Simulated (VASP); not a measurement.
# Si: single point with LDA

The system is Si.

```
CELL_PARAMETERS angstrom
0.00000 2.71356 2.71356
2.71356 0.00000 2.71356
2.71356 2.71356 0.00000
ATOMIC_POSITIONS crystal
Si 0.75000 0.75000 0.75000
Si 0.50000 0.50000 0.50000
```

```
Program             : VASP 6.6.1
Task                : single point
Functional          : LDA
Potentials or basis : VASP PAW LDA potentials, release 64 (Si)
Cutoff              : 500 eV
k mesh              : 4 × 4 × 4
Occupations         : gaussian, width 0.01 eV
Spin                : no spin polarisation
```

| Quantity | Value |
| --- | --- |
| Pressure | -0.7 GPa |
| Band gap on the k mesh | 0.57 eV, indirect (least direct gap 2.50 eV) |

Levels at points of the mesh, in eV from the valence-band top:
```tsv
k point	band 2	band 3	band 4	band 5	band 6	band 7
(0.00, 0.00, 0.00)	0.00	0.00	0.00	2.50	2.50	2.50
(0.50, 0.00, 0.00)	-7.02	-1.20	-1.20	1.42	3.26	3.26
(0.50, 0.50, 0.00)	-7.83	-2.87	-2.87	0.57	0.57	9.98
```

Run time: 7.7 s on 1 thread of AMD EPYC 7R13, on a shared host, peak memory 0.1 GiB.

Caveat: the k points lie up to 0.50 Å⁻¹ apart. A hybrid or GW would open this gap; LDA tends to underestimate it.
